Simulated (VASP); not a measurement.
# CuHO (P1) in VASP: single point with PBE

Aim: the single point of CuHO with PBE.

Everything below comes from runs of VASP 6.6.1. Logs are shortened: lines on timing, memory, paths and dates and some standing lists are left out, and cuts for length are marked.

**1. The cell of the first run**

The typed cell holds 24 atoms: a = 5.550 Å, b = 5.769 Å, c = 7.856 Å, α = 93.06°, β = 92.88°, γ = 90.75°.

**2. Single point, PBE**

File INCAR:

```
ALGO = Normal
EDIFF = 1E-6
ENCUT = 520
GGA = PE
ISIF = 2
ISMEAR = 0
LASPH = T
LCHARG = F
LREAL = Auto
LUSENCCL = F
LWAVE = F
NBANDS = 90
NELM = 100
PREC = Accurate
SIGMA = 0.02
```

File KPOINTS:

```
k-points
0
Gamma
  4 4 4
```

File POSCAR:

```
CuHO
1.0
    5.5497075384     -0.0251381505     -0.0158465983
   -0.0499647981      5.7676847114     -0.0975750999
   -0.3736417494     -0.2894470651      7.8417766005
Cu H O
8 8 8
Direct
    0.5364557427      0.7415787839      0.3762311214
    0.2609880840     -0.0035691913      0.1409012858
    0.2512685665      0.5055686932      0.1115563302
    0.0325889880      0.7491425406      0.3784637502
    0.7647546977      0.0037677800      0.6368332227
    0.4839620416      0.7571484655      0.8707100138
    0.2569817107      0.4910379522      0.6086306886
    0.9784911828      0.7524057350      0.8746020723
    0.6896915959      0.0204205169      0.1884252019
    0.5396420644      0.3262166133      0.4175831370
    0.9557240824      0.3524935409      0.2868725740
    0.6695771537      0.4814533755      0.0574341531
    0.1914331277      0.0239790558      0.5985915642
    0.4854014657      0.1715494318      0.8277306824
    0.9429504147      0.1508797684      0.9670239327
    0.8358958434      0.4755984861      0.6557817133
    0.9505843506      0.0112167929      0.0324814761
    0.5565185575      0.0279955772      0.2675764600
    0.5232233629      0.4723400680      0.9803154280
    0.9569197050      0.4920587048      0.2215065024
    0.0483849289      0.0234882606      0.5180594487
    0.4723843701      0.0325504758      0.7486989640
    0.5467451003      0.4652011744      0.4967027393
    0.9808928628      0.4788073986      0.7342975380
```

Potentials or basis: VASP PAW PBE potentials, release 64 (Cu, H, O).

On the command line:

```bash
> cat potpaw_PBE.64/Cu/POTCAR potpaw_PBE.64/H/POTCAR potpaw_PBE.64/O/POTCAR > POTCAR
> mpirun -np 1 vasp_std > vasp.out
```

OUTCAR:

```text
EDIFF = 1E-6
   ENCUT = 520
   GGA = PE
   ISIF = 2
   ISMEAR = 0
   LASPH = T
   LREAL = Auto
   NELM = 100
   PREC = Accurate

 ion  position               nearest neighbor table
   1  0.536  0.742  0.376-  23 1.90  18 1.90   5 2.73   4 2.75
   2  0.261  0.996  0.141-  18 1.88  17 1.89   4 2.76
   3  0.251  0.506  0.112-  19 1.88  20 1.89
   4  0.033  0.749  0.378-  21 1.88  20 1.91   7 2.67   1 2.75   2 2.76
   5  0.765  0.004  0.637-  21 1.87  22 1.89   8 2.67   1 2.73
   6  0.484  0.757  0.871-  22 1.90  19 1.91   8 2.74   7 2.74
   7  0.257  0.491  0.609-  24 1.87  23 1.88   4 2.67   6 2.74
   8  0.978  0.752  0.875-  24 1.88  17 1.90   5 2.67   6 2.74
   9  0.690  0.020  0.188-  18 0.99
  10  0.540  0.326  0.418-  23 0.99
  11  0.956  0.352  0.287-  20 0.98
  12  0.670  0.481  0.057-  19 0.99
  13  0.191  0.024  0.599-  21 0.99
  14  0.485  0.172  0.828-  22 0.99
  15  0.943  0.151  0.967-  17 0.98
  16  0.836  0.476  0.656-  24 0.99
  17  0.951  0.011  0.032-  15 0.98   2 1.89   8 1.90
  18  0.557  0.028  0.268-   9 0.99   2 1.88   1 1.90
  19  0.523  0.472  0.980-  12 0.99   3 1.88   6 1.91
  20  0.957  0.492  0.222-  11 0.98   3 1.89   4 1.91
  21  0.048  0.023  0.518-  13 0.99   5 1.87   4 1.88
  22  0.472  0.033  0.749-  14 0.99   5 1.89   6 1.90
  23  0.547  0.465  0.497-  10 0.99   7 1.88   1 1.90
  24  0.981  0.479  0.734-  16 0.99   7 1.87   8 1.88

  LATTYP: Found a triclinic cell.
 ALAT       =     5.7687264029
 B/A-ratio  =     1.3784952075
 C/A-ratio  =     3.1033480901
 COS(alpha) =     0.0024557775
 COS(beta)  =     0.6292196941
 COS(gamma) =     0.7162571938

  Lattice vectors:

 A1 = (   0.0499647981,  -5.7676847114,   0.0975750999)
 A2 = (  -5.4997427403,  -5.7425465609,   0.1134216982)
 A3 = (  11.5729864224, -11.2961986587,  -7.6783195973)

Analysis of symmetry for initial positions (statically):
=====================================================================
 Subroutine PRICEL returns:
 Original cell was already a primitive cell.

 Routine SETGRP: Setting up the symmetry group for a
 triclinic supercell.

 Subroutine GETGRP returns: Found  1 space group operations
 (whereof  1 operations were pure point group operations)
 out of a pool of  2 trial point group operations.

The static configuration has the point symmetry C_1 .

Analysis of symmetry for dynamics (positions and initial velocities):
=====================================================================
 Subroutine PRICEL returns:
 Original cell was already a primitive cell.

 Routine SETGRP: Setting up the symmetry group for a
 triclinic supercell.

 Subroutine GETGRP returns: Found  1 space group operations
 (whereof  1 operations were pure point group operations)
 out of a pool of  2 trial point group operations.

The dynamic configuration has the point symmetry C_1 .

 Subroutine INISYM returns: Found  1 space group operations
 (whereof  1 operations are pure point group operations),
 and found     1 'primitive' translations

----------------------------------------------------------------------------------------

                                     Primitive cell

  volume of cell :     250.8053

  direct lattice vectors                    reciprocal lattice vectors
     5.549707538 -0.025138151 -0.015846598     0.180222110  0.001707584  0.008650177
    -0.049964798  5.767684711 -0.097575100     0.000804267  0.173495750  0.006442206
    -0.373641749 -0.289447065  7.841776601     0.000374199  0.002162255  0.127619763

  length of vectors
     5.549787095  5.768726403  7.856007129     0.180437663  0.173617177  0.127638628

  position of ions in fractional coordinates (direct lattice)
     0.536455743  0.741578784  0.376231121
     0.260988084  0.996430809  0.140901286
     0.251268567  0.505568693  0.111556330
     0.032588988  0.749142541  0.378463750
     0.764754698  0.003767780  0.636833223
     0.483962042  0.757148466  0.870710014
[... 16 lines left out ...]
     0.546745100  0.465201174  0.496702739
     0.980892863  0.478807399  0.734297538

  ion indices of the primitive-cell ions
   primitive index   ion index
                 1           1
                 2           2
                 3           3
                 4           4
                 5           5
                 6           6
[... 16 lines left out ...]
                23          23
                24          24

----------------------------------------------------------------------------------------

 KPOINTS: k-points

Automatic generation of k-mesh.
 Grid dimensions read from file:
 generate k-points for:    4    4    4

 Generating k-lattice:

  Cartesian coordinates                     Fractional coordinates (reciprocal lattice)
     0.045055527  0.000426896  0.002162544     0.250000000 -0.000000000  0.000000000
     0.000201067  0.043373937  0.001610552     0.000000000  0.250000000  0.000000000
     0.000093550  0.000540564  0.031904941     0.000000000  0.000000000  0.250000000

  Length of vectors
     0.045109416  0.043404294  0.031909657

  Shift w.r.t. Gamma in fractional coordinates (k-lattice)
     0.000000000  0.000000000  0.000000000

 Subroutine IBZKPT returns following result:
 ===========================================

 Found     36 irreducible k-points:

 Following reciprocal coordinates:
            Coordinates               Weight
  0.000000  0.000000  0.000000      1.000000
  0.250000  0.000000  0.000000      2.000000
  0.500000  0.000000  0.000000      1.000000
  0.000000  0.250000  0.000000      2.000000
  0.250000  0.250000  0.000000      2.000000
  0.500000  0.250000  0.000000      2.000000
[... 16 lines left out ...]
  0.000000 -0.250000  0.250000      2.000000
  0.250000 -0.250000  0.250000      2.000000
 [... further k-points ...]
   k-points           NKPTS =     36   k-points in BZ     NKDIM =     36   number of bands    NBANDS=     90
   number of dos      NEDOS =    301   number of ions     NIONS =     24
   total plane-waves  NPLWV = 120960
   dimension x,y,z NGX =    42 NGY =   48 NGZ =   60
   dimension x,y,z NGXF=    84 NGYF=   96 NGZF=  120
   ions per type =               8   8   8
   NGX,Y,Z   is equivalent  to a cutoff of  12.58, 13.83, 12.70 a.u.
   NGXF,Y,Z  is equivalent  to a cutoff of  25.16, 27.67, 25.39 a.u.
 SYSTEM =  unknown system
   PREC   = accura    normal or accurate (medium, high low for compatibility)
   ISTART =      0    job   : 0-new  1-cont  2-samecut
   ICHARG =      2    charge: 1-file 2-atom 10-const
   ISPIN  =      1    spin polarized calculation?
   LNONCOLLINEAR =      F non collinear calculations
   LSORBIT =      F    spin-orbit coupling
   LASPH  =      T    aspherical Exc in radial PAW
   ENCUT  =  520.0 eV  38.22 Ry    6.18 a.u.  10.32 10.73 14.61*2*pi/ulx,y,z
   NELM   =    100;   NELMIN=  2; NELMDL= -5     # of ELM steps
   EDIFF  = 0.1E-05   stopping-criterion for ELM
   LREAL  =      T    real-space projection
   EDIFFG = 0.1E-04   stopping-criterion for IOM
   NSW    =      0    number of steps for IOM
   IBRION =     -1    ionic relax: 0-MD 1-quasi-New 2-CG
   NFREE  =      0    steps in history (QN), initial steepest desc. (CG)
   ISIF   =      2    stress and relaxation
   ISYM   =      2    0-nonsym 1-usesym 2-fastsym
   POTIM  = 0.5000    time-step for ionic-motion
   TEBEG  =    0.0;   TEEND  =   0.0 temperature during run
   PSTRESS=    0.0 pullay stress
   NELECT =     144.0000    total number of electrons
   NUPDOWN=      -1.0000    fix difference up-down
   EMIN   =  10.00;   EMAX   =-10.00  energy-range for DOS
   EFERMI =   0.00;   METHOD = LEGACY
   ISMEAR =     0;   SIGMA  =   0.02  broadening in eV -4-tet -1-fermi 0-gaus
   EFERMI_NEDOS =   21; number of points for ismear=-14 and -15
   IALGO  =     38    algorithm
   IMIX   =      4    mixing-type and parameters
     AMIX     =   0.40;   BMIX     =  1.00
     AMIX_MAG =   1.60;   BMIX_MAG =  1.00
  volume/ion in A,a.u.               =      10.45        70.52
  Fermi-wavevector in a.u.,A,eV,Ry     =   1.360662  2.571278 25.189825  1.851400
  Thomas-Fermi vector in A             =   2.487304
   LORBIT       =      0    0 simple, 1 ext, 2 COOP (PROOUT), +10 PAW based schemes
   GGA     = PE    functional components
   LHFCALC =     F    Hartree Fock is set to
   AEXX    =    0.0000 exact exchange contribution
   IVDW    =     0    specifies the selected vdW correction
   LEPSILON=     F    determine dielectric tensor
   LRPA    =     F    only Hartree local field effects (RPA)
 non-spin polarized calculation
 Gauss-broadening in eV      SIGMA  =   0.02
  energy-cutoff  :      520.00
  volume of cell :      250.81
 maximum number of plane-waves:      6770
 NGX is ok and might be reduce to    42
   NGX = 21   NGY = 21   NGZ = 29

 number of electron     144.0000010 magnetization

 Free energy of the ion-electron system (eV)
  ---------------------------------------------------
  ext. energy  EPLUGINS =         0.00000000
  ---------------------------------------------------
  free energy    TOTEN  =      -112.10222240 eV

  energy without entropy =     -112.10222240  energy(sigma->0) =     -112.10222240

 E-fermi :   2.8190     XC(G=0):  -9.8591

 val. band max:        2.7051863370   @ k =   0.2500   0.5000   0.2500
 cond. band min:       3.8075106980   @ k =   0.0000   0.0000   0.0000
 fundamental gap:      1.1023243610
 Fermi energy:         2.8189569797

 k-point     1 :       0.0000    0.0000    0.0000
  band No.  band energies     occupation
      1     -18.0037      2.00000
      2     -17.7324      2.00000
      3     -17.6079      2.00000
      4     -17.5459      2.00000
      5     -17.3678      2.00000
      6     -17.3448      2.00000
[... 76 lines left out ...]
     83       8.2416      0.00000
     84       8.3834      0.00000

 k-point     2 :       0.2500    0.0000    0.0000
  band No.  band energies     occupation
      1     -17.9584      2.00000
      2     -17.7101      2.00000
      3     -17.6087      2.00000
      4     -17.5462      2.00000
      5     -17.3763      2.00000
      6     -17.3350      2.00000
[... 1903 lines left out ...]
     83       8.2475      0.00000
     84       8.5144      0.00000

 k-point    24 :       0.2500   -0.2500    0.2500
  band No.  band energies     occupation
      1     -17.9231      2.00000
      2     -17.7275      2.00000
      3     -17.6034      2.00000
      4     -17.5180      2.00000
      5     -17.3793      2.00000
      6     -17.3612      2.00000
[... 76 lines left out ...]
     83       8.2154      0.00000
     84       8.7129      0.00000

 [... further k-points ...]

 [bands above 84 left out]

------------------------ aborting loop because EDIFF is reached ----------------------------------------

  FORCE on cell =-STRESS in cart. coord.  units (eV):
  Direction    XX          YY          ZZ          XY          YZ          ZX
  --------------------------------------------------------------------------------------
  -------------------------------------------------------------------------------------
  Total        0.8950922      0.7954841      0.5962473     -0.0348562     -0.0051361     -0.2046352
  in kB        5.7179681      5.0816581      3.8089073     -0.2226661     -0.0328098     -1.3072371
  external PRESSURE =       4.8695112 kB  Pullay stress =       0.0000000 kB

 VOLUME and BASIS-vectors are now :
 -----------------------------------------------------------------------------
  energy-cutoff  :      520.00
  volume of cell :      250.81
      direct lattice vectors                 reciprocal lattice vectors
     5.549707538 -0.025138151 -0.015846598     0.180222110  0.001707584  0.008650177
    -0.049964798  5.767684711 -0.097575100     0.000804267  0.173495750  0.006442206
    -0.373641749 -0.289447065  7.841776601     0.000374199  0.002162255  0.127619763

 POSITION                                       TOTAL-FORCE (eV/Angst)
 -----------------------------------------------------------------------------------
      2.79954      4.15481      2.86946        -0.008921     -0.000024      0.009515
      1.34597      5.69975      1.00355        -0.004973     -0.003829      0.008002
      1.32752      2.87735      0.82149        -0.004161      0.005517     -0.007112
      0.00202      4.21045      2.89421         0.003099      0.007372     -0.005557
      4.00603     -0.18182      4.98142        -0.009625      0.008451     -0.010482
      2.32268      4.10280      6.74637        -0.007874      0.000017     -0.011646
[... 16 lines left out ...]
      2.82544      2.52562      3.84098         0.055197      0.014829      0.042663
      5.14538      2.52441      5.69593         0.000839     -0.033410      0.042131
 -----------------------------------------------------------------------------------
    total drift:                                0.007414     -0.006347      0.014177

  FREE ENERGIE OF THE ION-ELECTRON SYSTEM (eV)
  ---------------------------------------------------
  free  energy   TOTEN  =      -112.1022223958 eV

  energy  without entropy=     -112.1022223958  energy(sigma->0) =     -112.10222240
```

Wall time 13 min (1 × NVIDIA H100 80GB with 1 thread of Intel Xeon Platinum 8481C at 2.70GHz (Sapphire Rapids), shared host); peak memory 1.6 GiB.

Results:

```yaml
Free_energy: -112.1022 eV
Pressure: 0.5 GPa
Largest_force: 0.111 eV/Å
Band_gap_on_the_k_mesh: 1.10 eV (least direct gap 1.16 eV)
```

Forces on the atoms (eV/Å):
```
Cu  -0.009  0.000  0.010
Cu  -0.005 -0.004  0.008
Cu  -0.004  0.006 -0.007
Cu   0.003  0.007 -0.006
Cu  -0.010  0.008 -0.010
Cu  -0.008  0.000 -0.012
Cu   0.005 -0.008  0.004
Cu   0.002 -0.008  0.003
H    0.081  0.009 -0.052
H    0.015 -0.091 -0.051
H   -0.021 -0.096  0.053
H    0.085 -0.009  0.052
H    0.082  0.019  0.055
H   -0.010  0.090  0.047
H   -0.019  0.094 -0.053
H   -0.082 -0.018 -0.052
O   -0.054 -0.028  0.063
O    0.000  0.061  0.045
O   -0.002 -0.062 -0.044
O   -0.058  0.029 -0.064
O    0.006  0.034 -0.040
O   -0.054 -0.016 -0.033
O    0.055  0.015  0.043
O    0.001 -0.033  0.042
```

Levels at points of the mesh, in eV from the valence-band top:
```tsv
k point	band 70	band 71	band 72	band 73	band 74	band 75
(0.00, 0.00, 0.00)	-0.41	-0.13	-0.06	1.10	2.17	2.64
(0.50, 0.00, 0.00)	-0.48	-0.47	-0.28	2.01	2.09	2.57
(0.00, 0.50, 0.00)	-0.32	-0.08	-0.07	1.92	2.06	2.33
(0.50, 0.50, 0.00)	-0.57	-0.26	-0.04	2.25	2.45	2.83
(0.00, 0.00, 0.50)	-0.37	-0.14	-0.05	1.58	1.74	2.69
(0.50, 0.00, 0.50)	-0.51	-0.45	-0.28	2.15	2.24	2.47
(0.00, 0.50, 0.50)	-0.59	-0.13	-0.05	2.11	2.30	2.42
(0.50, 0.50, 0.50)	-0.56	-0.29	-0.07	2.18	2.44	2.70
```
